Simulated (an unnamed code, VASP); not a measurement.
**Two plane-wave programs on CuO**

```
Cu O
1.0
     2.01359   -2.01445    0.16021
     2.01359    2.01445    0.16021
    -0.40038    0.00000    5.02845
Cu O
2 2
Cartesian
  0.9829 1.0072 0.0876
  0.7827 -1.0072 2.6018
  1.8896 -0.0001 1.4248
  1.6894 0.0001 3.9390
```

Alike in both runs: functional LDA; k mesh 14 × 14 × 8; occupations gaussian, width 0.1 eV; no spin polarisation.

The unnamed code relaxed the structure, and its values are those at the end. VASP's run is a single point on that final structure, the one shown.

|  | VASP | unnamed code |
| --- | --- | --- |
| version | VASP 6.6.1 | unnamed code |
| potentials or method | VASP PAW LDA potentials, release 64 (Cu_sv_GW, O) | scalar-relativistic, plane waves, PAW |
| plane-wave cutoff (eV) | 820 | 420 |
| valence electrons in the cell | 50 | 50 |

```tsv
	VASP	unnamed code	unnamed code less VASP
gap on the k mesh at the Fermi level (eV)	none	none	-
pressure (GPa)	-0.1	0.0	+0.09
```

LDA's correlation is that of Perdew and Zunger in VASP and of Perdew and Wang (1992) in the unnamed code. A gap of «none» marks a metal or a gap that the smearing closes. The unnamed code's warnings: structure snapped to symmetry.

Time and hardware:

|  | unnamed code | VASP |
| --- | --- | --- |
| wall time | 82 s | not given |
| run on | 4 threads | 1 core |
| processor | virtual AMD Turin (Zen 5) | Intel Xeon Platinum 8559C (Emerald Rapids) |
| launch command | `dft run input.yaml --threads 4 --pin off --max-ram 12288MiB --backend cpu --events-out ev --progress --plain --runs-dir out` | `mpirun -np 1 vasp_std > vasp.out` |

Each time is that of a single run on a host shared with other jobs, which can slow it. The unnamed code's time covers its whole relaxation, of 10 steps. The unnamed code was a development build.
